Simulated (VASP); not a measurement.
# AgPt3 (Pm-3m) in VASP: a series of runs, part 2 of 2

VASP 6.6.1. The steps go on from the part before.

### Step 4. Single point, LDA

This run uses another cell than the first one, of 28.07 Å³/atom.

Contents of INCAR:

```
SYSTEM = AgPt3
PREC = Accurate
ENCUT = 500
EDIFF = 1E-6
ISMEAR = 1
SIGMA = 0.1
LREAL = .FALSE.
LASPH = .TRUE.
NELM = 120
ALGO = Normal
ISIF = 2
LWAVE = .FALSE.
LCHARG = .FALSE.
NBANDS = 28
GGA_COMPAT = .FALSE.
```

Contents of KPOINTS:

```
Automatic mesh
0
G
  4 4 4
  0 0 0
```

Contents of POSCAR:

```
AgPt3
1.0
    4.8240281339      0.0000000000      0.0000000000
    0.0000000000      4.8240281339      0.0000000000
    0.0000000000      0.0000000000      4.8240281339
Ag Pt
1 3
Direct
    0.0000000000      0.0000000000      0.0000000000
    0.5000000000      0.0000000000      0.0000000000
    0.0000000000      0.0000000000      0.5000000000
    0.0000000000      0.5000000000      0.0000000000
```

Potentials or basis: VASP PAW LDA potentials, release 64 (Ag, Pt).

Command:

```console
$ cat potpaw_LDA.64/Ag/POTCAR potpaw_LDA.64/Pt/POTCAR > POTCAR
$ mpirun -np 1 vasp_std > vasp.out
```

OUTCAR:

```text
SYSTEM = AgPt3
   PREC = Accurate
   ENCUT = 500
   EDIFF = 1E-6
   ISMEAR = 1
   LREAL = .FALSE.
   LASPH = .TRUE.
   NELM = 120
   ISIF = 2

 ion  position               nearest neighbor table
   1  0.000  0.000  0.000-   2 2.41   3 2.41   4 2.41   3 2.41   4 2.41   2 2.41
   2  0.500  0.000  0.000-   1 2.41   1 2.41   4 3.41   3 3.41   4 3.41   3 3.41   3 3.41   4 3.41
                             3 3.41   4 3.41
   3  0.000  0.000  0.500-   1 2.41   1 2.41   4 3.41   2 3.41   2 3.41   4 3.41   4 3.41   4 3.41
                             2 3.41   2 3.41
   4  0.000  0.500  0.000-   1 2.41   1 2.41   3 3.41   3 3.41   2 3.41   2 3.41   3 3.41   3 3.41
                             2 3.41   2 3.41

  LATTYP: Found a simple cubic cell.
 ALAT       =     4.8240281339

  Lattice vectors:

 A1 = (   4.8240281339,   0.0000000000,   0.0000000000)
 A2 = (   0.0000000000,   4.8240281339,   0.0000000000)
 A3 = (   0.0000000000,   0.0000000000,   4.8240281339)

Analysis of symmetry for initial positions (statically):
=====================================================================
 Subroutine PRICEL returns:
 Original cell was already a primitive cell.

[... 160 lines left out ...]

 val. band max:        2.2730192667   @ k =   0.2500   0.2500   0.2500
 cond. band min:       2.3170721850   @ k =   0.5000   0.2500   0.0000
 fundamental gap:      0.0440529183
 Fermi energy:         2.2956194533

 k-point     1 :       0.0000    0.0000    0.0000
  band No.  band energies     occupation
      1      -4.5151      2.00000
      2      -4.5151      2.00000
      3      -4.1960      2.00000
      4      -3.4939      2.00000
      5      -3.4939      2.00000
      6      -3.4939      2.00000
[... 299 lines left out ...]
     27       5.6012      0.00000
     28      10.1976      0.00000

------------------------ aborting loop because EDIFF is reached ----------------------------------------

  FORCE on cell =-STRESS in cart. coord.  units (eV):
  Direction    XX          YY          ZZ          XY          YZ          ZX
  --------------------------------------------------------------------------------------
  -------------------------------------------------------------------------------------
  Total        0.0269217      0.0269217      0.0269217      0.0000000      0.0000000     -0.0000000
  in kB        0.3842229      0.3842229      0.3842229      0.0000000      0.0000000     -0.0000000
  external PRESSURE =       0.3842229 kB  Pullay stress =       0.0000000 kB

 VOLUME and BASIS-vectors are now :
 -----------------------------------------------------------------------------
  energy-cutoff  :      500.00
  volume of cell :      112.26
      direct lattice vectors                 reciprocal lattice vectors
     4.824028134  0.000000000  0.000000000     0.207295640  0.000000000  0.000000000
     0.000000000  4.824028134  0.000000000     0.000000000  0.207295640  0.000000000
     0.000000000  0.000000000  4.824028134     0.000000000  0.000000000  0.207295640

 POSITION                                       TOTAL-FORCE (eV/Angst)
 -----------------------------------------------------------------------------------
      0.00000      0.00000      0.00000         0.000000      0.000000      0.000000
      2.41201      0.00000      0.00000         0.000000      0.000000      0.000000
      0.00000      0.00000      2.41201         0.000000      0.000000      0.000000
      0.00000      2.41201      0.00000         0.000000      0.000000      0.000000
 -----------------------------------------------------------------------------------
    total drift:                                0.000000      0.000000     -0.000000

  FREE ENERGIE OF THE ION-ELECTRON SYSTEM (eV)
  ---------------------------------------------------
  free  energy   TOTEN  =       -16.4336283464 eV

  energy  without entropy=      -16.4307835600  energy(sigma->0) =      -16.43268008
```

stdout:

```text
POSCAR found type information on POSCAR AgPt
 POSCAR found :  2 types and       4 ions
 scaLAPACK will be used
 LDA part: xc-table for (Slater(with rela. corr.)+CA(PZ))
 , standard interpolation
 POSCAR, INCAR and KPOINTS ok, starting setup
 FFT: planning ... GRIDC
 FFT: planning ... GRID_SOFT
 FFT: planning ... GRID
 WAVECAR not read
 entering main loop
```

Wall time 29 s (1 thread of AMD EPYC (Zen 3), shared host); peak memory 0.15 GiB.

What came out:

```yaml
Free_energy: -16.4336 eV
Pressure: 0.0 GPa
Band_gap_on_the_k_mesh: zero (an odd number of electrons rules out a gap without spin polarisation)
```

Levels at points of the mesh, in eV from the Fermi level:
```csv
k point,band 17,band 18,band 19,band 20,band 21,band 22,band 23,band 24,band 25,band 26
"(0.00, 0.00, 0.00)",-0.19,-0.19,0.16,0.81,0.81,2.38,2.38,2.38,5.01,5.01
"(0.50, 0.00, 0.00)",-0.52,-0.47,-0.36,-0.36,-0.19,0.74,4.27,4.27,5.09,7.04
"(0.50, 0.50, 0.00)",-0.64,-0.44,-0.44,-0.27,-0.25,0.67,0.67,2.99,6.60,7.45
"(0.50, 0.50, 0.50)",-0.28,-0.28,-0.08,-0.08,-0.08,1.60,1.60,1.60,3.31,3.31
```

Caveat: spin-orbit coupling is left out, which moves the levels of the heavy elements.

### Step 5. Overview

```csv
cell,k mesh,gap on the mesh (eV),pressure (GPa)
"a = 3.925 Å, 4 atoms, atomic positions A",5 × 5 × 5,none,-1.5
"a = 3.899 Å, 4 atoms, atomic positions A",5 × 5 × 5,none,3.7
"a = 4.824 Å, 4 atoms, atomic positions B",4 × 4 × 4,none,0.0
```

Alike in all rows: task single point; level LDA; potentials or basis VASP PAW LDA potentials, release 64 (Ag, Pt); no spin polarisation; cutoff (eV) 500; smearing methfessel-paxton 0.1 eV.

Caveats: spin-orbit coupling is left out, which moves the levels of the heavy elements; the cell stands under pressure (at least some runs).

Absolute energies hang on the potentials; compare differences alone.

The gap in the log of VASP goes by the Fermi energy; the results here count the filled bands.